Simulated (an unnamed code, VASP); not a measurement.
## One calculation of Mg3TiAs3, two programs

The input INCAR:

```
  PREC = Accurate
  ENCUT = 600
  EDIFF = 1E-6
  ISMEAR = 0
  SIGMA = 0.1
  LREAL = F
  LASPH = T
  NELM = 80
  ALGO = Fast
  ISIF = 3
  LWAVE = F
  LCHARG = F
  GGA = PE
  IBRION = 2
  NSW = 90
  EDIFFG = -0.04
```

The input KPOINTS:

```
Automatic mesh
0
Gamma
  4 4 4
```

File POSCAR:

```
Mg3TiAs3
1.0
    5.1781892300      0.0000000000      0.0000000000
    0.0000000000      5.1781892300      0.0000000000
    0.0000000000      0.0000000000      5.1781892300
Mg Ti As
3 1 3
Direct
    0.5000000000      0.5000000000      0.0000000000
    0.0000000000      0.5000000000      0.5000000000
    0.5000000000      0.0000000000      0.5000000000
    0.5000000000      0.5000000000      0.5000000000
    0.5000000000      0.0000000000      0.0000000000
    0.0000000000      0.5000000000      0.0000000000
    0.0000000000      0.0000000000      0.5000000000
```

Input for the unnamed code:

```yaml
crystal:
  lattice:
    - [5.17818923, 0.0, 0.0]
    - [0.0, 5.17818923, 0.0]
    - [0.0, 0.0, 5.17818923]
  atoms:
    - { symbol: Mg, position: [0.5, 0.5, 0.0] }
    - { symbol: Mg, position: [0.0, 0.5, 0.5] }
    - { symbol: Mg, position: [0.5, 0.0, 0.5] }
    - { symbol: Ti, position: [0.5, 0.5, 0.5] }
    - { symbol: As, position: [0.5, 0.0, 0.0] }
    - { symbol: As, position: [0.0, 0.5, 0.0] }
    - { symbol: As, position: [0.0, 0.0, 0.5] }
basis:
  ecutwfc: 420
kpoints:
  mp_grid: { grid: [4, 4, 4] }
hamiltonian:
  xc: pbe
scf:
  occupations: { method: gaussian, width: 0.1 }
  lower_state_search: "off"
output:
  forces: true
  stress: true
  eigenvalues: true
relax:
  adjacent_minimum: "off"
  f_tol: 0.04
  max_steps: 70
  cell: { stress_tol: 0.4 }
```

Change from the starting cell: species swapped into the Ce3GaBr3 type (Pm-3m, No. 221).

Alike in both runs: task relaxation of cell and atoms; functional PBE; k mesh 4 × 4 × 4; occupations gaussian, width 0.1 eV; no spin polarisation.

|  | VASP | unnamed code |
| --- | --- | --- |
| version | VASP 6.6.1 | unnamed code |
| potentials or method | VASP PAW PBE potentials, release 64 (Mg, Ti_sv, As), cutoff 600 eV | scalar-relativistic, plane waves, PAW |
| valence electrons in the cell | 33 | 87 |

```tsv
	VASP	unnamed code	unnamed code less VASP
gap on the k mesh at the Fermi level, each at its own relaxed structure (eV)	none	none	-
relaxed volume (Å³/atom)	24.05	23.91	-0.139
relaxed cell length with the largest relative difference (Å)	5.522	5.511	-0.0106
```

A gap of «none» marks a metal or a gap that the smearing closes. VASP's potentials hold 33 valence electrons a cell and the unnamed code's 87, so a difference there can come from the potentials and not from the codes.

Noted on VASP's run: the volume moved by over 15 %.

Run times:

|  | unnamed code | VASP |
| --- | --- | --- |
| wall time | 59 s | not given |
| run on | 1 thread | 1 core |
| processor | Arm Neoverse N1 | Intel Xeon Platinum 8488C (Sapphire Rapids) |
| launch command | `dft run input.yaml --threads 1 --pin off --max-ram 2048MiB --backend cpu --events-out ev --progress --plain --runs-dir out` | `mpirun -np 1 vasp_std > vasp.out` |

Each run was timed once on a shared host, so it is rough. The unnamed code's time covers its whole relaxation, of 6 steps. The unnamed code was a development build.
